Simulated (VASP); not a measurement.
# B18N17 (a cell with a defect) in VASP: further runs

B18N17 (a cell with a defect) is run at these levels: PBE; tasks: single point.

Program: VASP 6.6.1. These are calculated values, not measurements. Logs are shortened: lines on timing, memory, paths and dates and some standing lists are left out, and cuts for length are marked.

## (1) The cell of the first run

The cell holds a defect, 35 atoms: a = 7.465 Å, b = 7.465 Å, c = 6.495 Å, α = 90.00°, β = 90.00°, γ = 120.00°.

## (2) Single point, PBE

Contents of INCAR:

```
PREC = Accurate
ENCUT = 520
EDIFF = 1E-6
ISMEAR = -1
SIGMA = 0.01
LREAL = Auto
LASPH = True
NELM = 120
ALGO = Normal
ISIF = 2
LWAVE = False
LCHARG = False
GGA = PE
NBANDS = 92
NELECT = 136.0
GGA_COMPAT = False
```

Contents of KPOINTS:

```
Automatic mesh
0
Gamma
  1 1 1
  0.25 0.25 0.25
```

Contents of POSCAR:

```
B18N17
1.0
    7.4650312800      0.0000000000      0.0000000000
   -3.7325156400      6.4649067300      0.0000000000
    0.0000000000      0.0000000000      6.4954828800
B N
18 17
Direct
    0.1110420497      0.2043812935      0.2695373127
    0.2176109743      0.1269116531      0.7622494111
    0.1127064139      0.5424992419      0.2328028613
    0.2184480090      0.4593192329      0.7473609106
    0.1084193597      0.8651360698      0.2578062372
    0.2189889929      0.7937635011      0.7554328278
    0.4176068817      0.1470955483      0.2753100937
    0.5514550907      0.1258123333      0.7598186449
    0.4224284376      0.5732556021      0.2590104587
    0.5461512344      0.4565272359      0.7963212429
    0.4502775556      0.8782446889      0.2369135642
    0.5520465751      0.7936660519      0.7583950402
    0.7923284415      0.2178880622      0.2148810221
    0.8856476507      0.1265750666      0.7446944422
    0.8376411048      0.5772142052      0.0883126029
    0.8885424321      0.4554413734      0.7694485679
    0.7911980224      0.8804823082      0.2262761718
    0.8886518047      0.7995954491      0.7868985408
    0.1077611051      0.2375234577      0.7485087852
    0.2176085525      0.0905490248      0.2962460275
    0.1070435942      0.5707104764      0.7444801394
    0.2234978981      0.4263285017      0.2642006810
    0.1073229513      0.9037988086      0.7666478524
    0.2293456142      0.7650060869      0.2440666890
    0.4410152454      0.2375946111      0.7771376037
    0.5682096746      0.1057418194      0.2349198710
    0.4426696694      0.5703748181      0.7650428909
    0.4412859429      0.9039191506      0.7515050213
    0.5682734186      0.7714566054      0.2355744797
    0.7738645287      0.2375542392      0.7454543549
    0.8950908415      0.1009166918      0.2430801573
    0.7781595276      0.5690575524      0.8551402725
    0.8983181106      0.4360192835      0.1777703092
    0.7745748976      0.9027672391      0.7610290245
    0.8934546253      0.7624304891      0.2061982188
```

Potentials or basis: VASP PAW PBE potentials, release 64 (B, N).

Run with:

```sh
> cat potpaw_PBE.64/B/POTCAR potpaw_PBE.64/N/POTCAR > POTCAR
> mpirun -np 1 vasp_std > vasp.out
```

OUTCAR:

```text
PREC = Accurate
   ENCUT = 520
   EDIFF = 1E-6
   ISMEAR = -1
   LREAL = Auto
   LASPH = True
   NELM = 120
   ISIF = 2
   GGA = PE
   NELECT = 136.0

 ion  position               nearest neighbor table
   1  0.111  0.204  0.270-  31 1.41  22 1.44  20 1.44
   2  0.218  0.127  0.762-  19 1.43  23 1.44  25 1.45
   3  0.113  0.542  0.233-  33 1.43  24 1.44  22 1.48
   4  0.218  0.459  0.747-  19 1.43  21 1.44  27 1.45
   5  0.108  0.865  0.258-  35 1.43  24 1.43  20 1.48
   6  0.219  0.794  0.755-  23 1.44  28 1.44  21 1.44
   7  0.418  0.147  0.275-  26 1.33  20 1.34  11 2.15
   8  0.551  0.126  0.760-  28 1.44  30 1.44  25 1.44
   9  0.422  0.573  0.259-  22 1.33  29 1.34
  10  0.546  0.457  0.796-  27 1.42  25 1.42  32 1.55
  11  0.450  0.878  0.237-  24 1.43  29 1.45  26 1.47   7 2.15
  12  0.552  0.794  0.758-  28 1.43  34 1.44  27 1.44
  13  0.792  0.218  0.215-  33 1.43  31 1.43  26 1.45
  14  0.886  0.127  0.745-  19 1.44  30 1.44  34 1.45
  15  0.838  0.577  0.088-  35 1.45  33 1.46  32 1.57
  16  0.889  0.455  0.769-  30 1.42  21 1.42  32 1.55
  17  0.791  0.880  0.226-  31 1.43  35 1.43  29 1.44
[... 12 lines left out ...]
  30  0.774  0.238  0.745-  16 1.42  14 1.44   8 1.44
  31  0.895  0.101  0.243-   1 1.41  17 1.43  13 1.43
  32  0.778  0.569  0.855-  10 1.55  16 1.55  18 1.56  15 1.57
  33  0.898  0.436  0.178-  13 1.43   3 1.43  15 1.46
  34  0.775  0.903  0.761-  18 1.42  12 1.44  14 1.45
  35  0.893  0.762  0.206-   5 1.43  17 1.43  15 1.45

  LATTYP: Found a hexagonal cell.
 ALAT       =     7.4650312800
 C/A-ratio  =     0.8701213212

  Lattice vectors:

 A1 = (   7.4650312800,   0.0000000000,   0.0000000000)
 A2 = (  -3.7325156400,   6.4649067300,   0.0000000000)
 A3 = (   0.0000000000,   0.0000000000,   6.4954828800)

Analysis of symmetry for initial positions (statically):
=====================================================================
 Subroutine PRICEL returns:
 Original cell was already a primitive cell.

 Routine SETGRP: Setting up the symmetry group for a
 hexagonal supercell.

 Subroutine GETGRP returns: Found  1 space group operations
 (whereof  1 operations were pure point group operations)
 out of a pool of 24 trial point group operations.

The static configuration has the point symmetry C_1 .

Analysis of symmetry for dynamics (positions and initial velocities):
=====================================================================
 Subroutine PRICEL returns:
 Original cell was already a primitive cell.

 Routine SETGRP: Setting up the symmetry group for a
 hexagonal supercell.

 Subroutine GETGRP returns: Found  1 space group operations
 (whereof  1 operations were pure point group operations)
 out of a pool of 24 trial point group operations.

The dynamic configuration has the point symmetry C_1 .

 Subroutine INISYM returns: Found  1 space group operations
 (whereof  1 operations are pure point group operations),
 and found     1 'primitive' translations

----------------------------------------------------------------------------------------

                                     Primitive cell

  volume of cell :     313.4768

  direct lattice vectors                    reciprocal lattice vectors
     7.465031280  0.000000000  0.000000000     0.133957912  0.077340636  0.000000000
    -3.732515640  6.464906730  0.000000000     0.000000000  0.154681273  0.000000000
     0.000000000  0.000000000  6.495482880     0.000000000  0.000000000  0.153953142

  length of vectors
     7.465031280  7.465031281  6.495482880     0.154681273  0.154681273  0.153953142

  position of ions in fractional coordinates (direct lattice)
     0.111042050  0.204381293  0.269537313
     0.217610974  0.126911653  0.762249411
     0.112706414  0.542499242  0.232802861
     0.218448009  0.459319233  0.747360911
     0.108419360  0.865136070  0.257806237
     0.218988993  0.793763501  0.755432828
[... 27 lines left out ...]
     0.774574898  0.902767239  0.761029024
     0.893454625  0.762430489  0.206198219

  ion indices of the primitive-cell ions
   primitive index   ion index
                 1           1
                 2           2
                 3           3
                 4           4
                 5           5
                 6           6
[... 27 lines left out ...]
                34          34
                35          35

----------------------------------------------------------------------------------------

 KPOINTS: Automatic mesh

Automatic generation of k-mesh.
 Grid dimensions read from file:
 generate k-points for:    1    1    1

 Generating k-lattice:

  Cartesian coordinates                     Fractional coordinates (reciprocal lattice)
     0.133957912  0.077340636  0.000000000     1.000000000  0.000000000  0.000000000
     0.000000000  0.154681273  0.000000000     0.000000000  1.000000000  0.000000000
     0.000000000  0.000000000  0.153953142     0.000000000  0.000000000  1.000000000

  Length of vectors
     0.154681273  0.154681273  0.153953142

  Shift w.r.t. Gamma in fractional coordinates (k-lattice)
     0.250000000  0.250000000  0.250000000

 Subroutine IBZKPT returns following result:
 ===========================================

 Found      6 irreducible k-points:

 Following reciprocal coordinates:
            Coordinates               Weight
  0.250000  0.250000  0.250000      2.000000
 -0.250000  0.500000  0.250000      2.000000
  0.500000  0.250000  0.250000      2.000000
 -0.250000 -0.250000  0.250000      2.000000
  0.250000  0.500000  0.250000      2.000000
  0.500000 -0.250000  0.250000      2.000000
   k-points           NKPTS =      6   k-points in BZ     NKDIM =      6   number of bands    NBANDS=     92
   number of dos      NEDOS =    301   number of ions     NIONS =     35
   total plane-waves  NPLWV = 150528
   dimension x,y,z NGX =    56 NGY =   56 NGZ =   48
   dimension x,y,z NGXF=   112 NGYF=  112 NGZF=   96
   ions per type =              18  17
   NGX,Y,Z   is equivalent  to a cutoff of  12.47, 12.47, 12.29 a.u.
   NGXF,Y,Z  is equivalent  to a cutoff of  24.94, 24.94, 24.57 a.u.
 SYSTEM =  unknown system
   PREC   = accura    normal or accurate (medium, high low for compatibility)
   ISTART =      0    job   : 0-new  1-cont  2-samecut
   ICHARG =      2    charge: 1-file 2-atom 10-const
   ISPIN  =      1    spin polarized calculation?
   LNONCOLLINEAR =      F non collinear calculations
   LSORBIT =      F    spin-orbit coupling
   LASPH  =      T    aspherical Exc in radial PAW
   ENCUT  =  520.0 eV  38.22 Ry    6.18 a.u.  13.88 13.88 12.08*2*pi/ulx,y,z
   NELM   =    120;   NELMIN=  2; NELMDL= -5     # of ELM steps
   EDIFF  = 0.1E-05   stopping-criterion for ELM
   LREAL  =      T    real-space projection
   EDIFFG = 0.1E-04   stopping-criterion for IOM
   NSW    =      0    number of steps for IOM
   IBRION =     -1    ionic relax: 0-MD 1-quasi-New 2-CG
   NFREE  =      0    steps in history (QN), initial steepest desc. (CG)
   ISIF   =      2    stress and relaxation
   ISYM   =      2    0-nonsym 1-usesym 2-fastsym
   POTIM  = 0.5000    time-step for ionic-motion
   TEBEG  =    0.0;   TEEND  =   0.0 temperature during run
   PSTRESS=    0.0 pullay stress
   NELECT =     136.0000    total number of electrons
   NUPDOWN=      -1.0000    fix difference up-down
   EMIN   =  10.00;   EMAX   =-10.00  energy-range for DOS
   EFERMI =   0.00;   METHOD = LEGACY
   ISMEAR =    -1;   SIGMA  =   0.01  broadening in eV -4-tet -1-fermi 0-gaus
   EFERMI_NEDOS =   21; number of points for ismear=-14 and -15
   IALGO  =     38    algorithm
   IMIX   =      4    mixing-type and parameters
     AMIX     =   0.40;   BMIX     =  1.00
     AMIX_MAG =   1.60;   BMIX_MAG =  1.00
  volume/ion in A,a.u.               =       8.96        60.44
  Fermi-wavevector in a.u.,A,eV,Ry     =   1.239327  2.341989 20.897626  1.535932
  Thomas-Fermi vector in A             =   2.373815
   LORBIT       =      0    0 simple, 1 ext, 2 COOP (PROOUT), +10 PAW based schemes
   GGA     = PE    functional components
   LHFCALC =     F    Hartree Fock is set to
   AEXX    =    0.0000 exact exchange contribution
   IVDW    =     0    specifies the selected vdW correction
   LEPSILON=     F    determine dielectric tensor
   LRPA    =     F    only Hartree local field effects (RPA)
 non-spin polarized calculation
  energy-cutoff  :      520.00
  volume of cell :      313.48
 maximum number of plane-waves:      8452
   NGX = 27   NGY = 27   NGZ = 25

 number of electron     135.9999999 magnetization

 Free energy of the ion-electron system (eV)
  ---------------------------------------------------
  ext. energy  EPLUGINS =         0.00000000
  ---------------------------------------------------
  free energy    TOTEN  =      -310.36719016 eV

  energy without entropy =     -310.36719016  energy(sigma->0) =     -310.36719016

 E-fermi :   2.7752     XC(G=0):  -9.9184

 val. band max:        2.5485660701   @ k =  -0.2500  -0.2500   0.2500
 cond. band min:       4.1260407533   @ k =  -0.2500  -0.2500   0.2500
 fundamental gap:      1.5774746832
 Fermi energy:         2.7751900161

 k-point     1 :       0.2500    0.2500    0.2500
  band No.  band energies     occupation
      1     -15.9658      2.00000
      2     -15.5224      2.00000
      3     -15.2034      2.00000
      4     -14.6854      2.00000
      5     -14.2863      2.00000
      6     -14.0493      2.00000
[... 72 lines left out ...]
     79       8.6208      0.00000
     80       8.6963      0.00000

 k-point     2 :      -0.2500    0.5000    0.2500
  band No.  band energies     occupation
      1     -15.9696      2.00000
      2     -15.5015      2.00000
      3     -15.2109      2.00000
      4     -14.6628      2.00000
      5     -14.3777      2.00000
      6     -14.0183      2.00000
[... 72 lines left out ...]
     79       8.5010      0.00000
     80       8.8897      0.00000

 k-point     3 :       0.5000    0.2500    0.2500
  band No.  band energies     occupation
      1     -15.9596      2.00000
      2     -15.5408      2.00000
      3     -15.1907      2.00000
      4     -14.6851      2.00000
      5     -14.2836      2.00000
      6     -14.0672      2.00000
[... 72 lines left out ...]
     79       8.7780      0.00000
     80       8.8231      0.00000

 k-point     4 :      -0.2500   -0.2500    0.2500
  band No.  band energies     occupation
      1     -15.9667      2.00000
      2     -15.5235      2.00000
      3     -15.1984      2.00000
      4     -14.6817      2.00000
      5     -14.2836      2.00000
      6     -14.0839      2.00000
[... 72 lines left out ...]
     79       8.5868      0.00000
     80       8.8246      0.00000

 k-point     5 :       0.2500    0.5000    0.2500
  band No.  band energies     occupation
      1     -15.9699      2.00000
      2     -15.5021      2.00000
      3     -15.2088      2.00000
      4     -14.6629      2.00000
      5     -14.3778      2.00000
      6     -14.0220      2.00000
[... 72 lines left out ...]
     79       8.5593      0.00000
     80       8.7320      0.00000

 k-point     6 :       0.5000   -0.2500    0.2500
  band No.  band energies     occupation
      1     -15.9588      2.00000
      2     -15.5388      2.00000
      3     -15.1971      2.00000
      4     -14.6891      2.00000
      5     -14.2820      2.00000
      6     -14.0416      2.00000
[... 72 lines left out ...]
     79       8.6271      0.00000
     80       8.8952      0.00000
 [bands above 80 left out]

------------------------ aborting loop because EDIFF is reached ----------------------------------------

  FORCE on cell =-STRESS in cart. coord.  units (eV):
  Direction    XX          YY          ZZ          XY          YZ          ZX
  --------------------------------------------------------------------------------------
  -------------------------------------------------------------------------------------
  Total        1.3201075      1.5362906    -22.6949900      2.0668435      1.0529255     -0.8595212
  in kB        6.7470594      7.8519698   -115.9939239     10.5636218      5.3814944     -4.3930066
  external PRESSURE =     -33.7982983 kB  Pullay stress =       0.0000000 kB

 VOLUME and BASIS-vectors are now :
 -----------------------------------------------------------------------------
  energy-cutoff  :      520.00
  volume of cell :      313.48
      direct lattice vectors                 reciprocal lattice vectors
     7.465031280  0.000000000  0.000000000     0.133957912  0.077340636  0.000000000
    -3.732515640  6.464906730  0.000000000     0.000000000  0.154681273  0.000000000
     0.000000000  0.000000000  6.495482880     0.000000000  0.000000000  0.153953142

 POSITION                                       TOTAL-FORCE (eV/Angst)
 -----------------------------------------------------------------------------------
      0.06608      1.32131      1.75078        -0.130505      0.159283     -0.014389
      1.15077      0.82047      4.95118         0.127205     -0.091964     -0.062569
     -1.18353      3.50721      1.51217        -0.209244      0.128119     -0.005946
     -0.08370      2.96946      4.85447         0.242048     -0.093969      0.046437
     -2.41978      5.59302      1.67458        -0.132097      0.035606     -0.024464
     -1.32798      5.13161      4.90690         0.206792     -0.140872     -0.012500
[... 27 lines left out ...]
      2.41263      5.83631      4.94325        -0.077359      0.145813     -0.028054
      3.82388      4.92904      1.33936         0.055446      0.013237      0.002409
 -----------------------------------------------------------------------------------
    total drift:                                0.002220     -0.008523      0.006038

  FREE ENERGIE OF THE ION-ELECTRON SYSTEM (eV)
  ---------------------------------------------------
  free  energy   TOTEN  =      -310.3671901558 eV

  energy  without entropy=     -310.3671901558  energy(sigma->0) =     -310.36719016
```

It took 5.2 min on 1 thread of Intel Xeon 8481C, shared host; peak memory 0.42 GiB.

Results:

```yaml
Free_energy: -310.3672 eV
Largest_force: 0.279 eV/Å
```

Forces on the atoms (eV/Å):
```
B   -0.131  0.159 -0.014
B    0.127 -0.092 -0.063
B   -0.209  0.128 -0.006
B    0.242 -0.094  0.046
B   -0.132  0.036 -0.024
B    0.207 -0.141 -0.013
B   -0.106  0.063 -0.024
B    0.195 -0.116 -0.018
B   -0.131  0.015  0.021
B    0.125 -0.080  0.018
B   -0.165  0.098  0.043
B    0.185 -0.118  0.018
B   -0.202  0.107 -0.019
B    0.215 -0.177  0.022
B   -0.065  0.071 -0.083
B    0.153 -0.076 -0.091
B   -0.107  0.111 -0.017
B    0.115 -0.088  0.025
N   -0.141  0.059 -0.023
N    0.098  0.195 -0.075
N   -0.167  0.105  0.057
N    0.162 -0.030  0.130
N   -0.114  0.023 -0.029
N    0.102 -0.046  0.036
N   -0.066  0.091 -0.020
N    0.050 -0.101  0.002
N   -0.167 -0.036 -0.026
N   -0.220  0.087 -0.002
N    0.135 -0.186  0.007
N   -0.178  0.057  0.057
N    0.173 -0.132 -0.033
N   -0.049  0.005  0.043
N    0.086 -0.056  0.080
N   -0.077  0.146 -0.028
N    0.055  0.013  0.002
```

Caveat: the cell carries a net charge on a neutralising background, which shifts energy and pressure; the cell is charged against a uniform background, so pressure and absolute levels hang on convention.

## (3) Single point, PBE

INCAR, as its differences from that of step 2:

```diff
@@ -13,4 +13,4 @@
 GGA = PE
+NELECT = 136.0
 NBANDS = 92
-NELECT = 136.0
 GGA_COMPAT = False
```

KPOINTS is that of step 2.

Contents of POSCAR:

```
B18N17
1.0
    7.4650312800      0.0000000000      0.0000000000
   -3.7325156400      6.4649067300      0.0000000000
    0.0000000000      0.0000000000      6.4954828800
B N
18 17
Direct
    0.1160671721      0.2544064545      0.2713422593
    0.2238667363      0.1065641051      0.7495906140
    0.0878210567      0.5725355608      0.2842595438
    0.2231009505      0.4379725986      0.7555773898
    0.0985212089      0.8709833313      0.2227121565
    0.2245732044      0.7726807530      0.7568970761
    0.4450420863      0.1957988031      0.2375827985
    0.5568660808      0.1050963345      0.7561137626
    0.4023913061      0.5502328415      0.2804706030
    0.5498412936      0.4350887209      0.7875913299
    0.4498623786      0.8848452482      0.2544338936
    0.5566751357      0.7726103730      0.7552788747
    0.7878952430      0.2293896976      0.2259673418
    0.8912902147      0.1063514183      0.7432535947
    0.8307597299      0.5826781665      0.0787214761
    0.8938133319      0.4345408398      0.7809424016
    0.7796267213      0.8912857123      0.2233556807
    0.8936386143      0.7799442762      0.7695575668
    0.1130647884      0.2164554043      0.7461126585
    0.3086408795      0.2554298258      0.2380608230
    0.1125299041      0.5497140405      0.7656165203
    0.1931954096      0.4661214965      0.3272366411
    0.1124178534      0.8827796345      0.7509711118
    0.2274730075      0.7984467859      0.2685232233
    0.4469857516      0.2171421891      0.7636359131
    0.5658424628      0.1078159406      0.2349826838
    0.4470083531      0.5496192209      0.7652424141
    0.4463723137      0.8829715939      0.7504489027
    0.5534374457      0.7631836322      0.2496196249
    0.7800211329      0.2173652395      0.7548020818
    0.8964419137      0.1164683469      0.2456111469
    0.7815720452      0.5518767941      0.8475414533
    0.8778124724      0.4547644881      0.2069812245
    0.7791868261      0.8822111808      0.7461988723
    0.8971012225      0.7919687342      0.1709363292
```

Potentials or basis: VASP PAW PBE potentials, release 64 (B, N).

Run with:

```sh
> cat potpaw_PBE.64/B/POTCAR potpaw_PBE.64/N/POTCAR > POTCAR
> mpirun -np 1 vasp_std > vasp.out
```

It took 8.3 min on 1 thread of Intel Xeon (Emerald Rapids), shared host; peak memory 0.42 GiB.

Results (log left out):

| Item | Value |
| --- | --- |
| Free energy | -307.8123 eV |
| Largest force | 0.273 eV/Å |

Forces in eV/Å, atoms in the order of the input:
```
B   -0.085 -0.116  0.054
B    0.102 -0.070 -0.061
B   -0.180  0.100 -0.058
B    0.228 -0.063  0.035
B   -0.033  0.122 -0.020
B    0.185 -0.130  0.005
B   -0.155  0.101  0.027
B    0.198 -0.101 -0.021
B   -0.014  0.101  0.048
B    0.100 -0.046  0.029
B   -0.113  0.177  0.017
B    0.175 -0.114  0.011
B   -0.230 -0.007 -0.034
B    0.179 -0.169 -0.002
B   -0.045  0.049 -0.033
B    0.125 -0.057 -0.074
B   -0.032  0.055 -0.027
B    0.068 -0.059  0.040
N   -0.150  0.090 -0.005
N   -0.009 -0.079 -0.001
N   -0.176  0.145  0.003
N    0.218  0.032 -0.086
N   -0.112  0.054 -0.042
N    0.057 -0.093  0.082
N   -0.094  0.117  0.003
N    0.144 -0.161 -0.011
N   -0.199 -0.002 -0.008
N   -0.241  0.129  0.000
N    0.129 -0.238 -0.016
N   -0.217  0.078  0.032
N    0.256 -0.036 -0.030
N   -0.086  0.010  0.018
N    0.109  0.014  0.095
N   -0.083  0.163  0.000
N   -0.020  0.003  0.028
```

Levels at points of the mesh, in eV from the Fermi level:
```tsv
k point	band 64	band 65	band 66	band 67	band 68	band 69	band 70	band 71	band 72	band 73
(0.25, 0.25, 0.25)	-1.50	-1.25	-0.74	-0.56	-0.34	1.91	2.82	3.39	3.67	3.95
```

Caveat: the cell carries a net charge on a neutralising background, which shifts energy and pressure; the cell is charged against a uniform background, so pressure and absolute levels hang on convention.
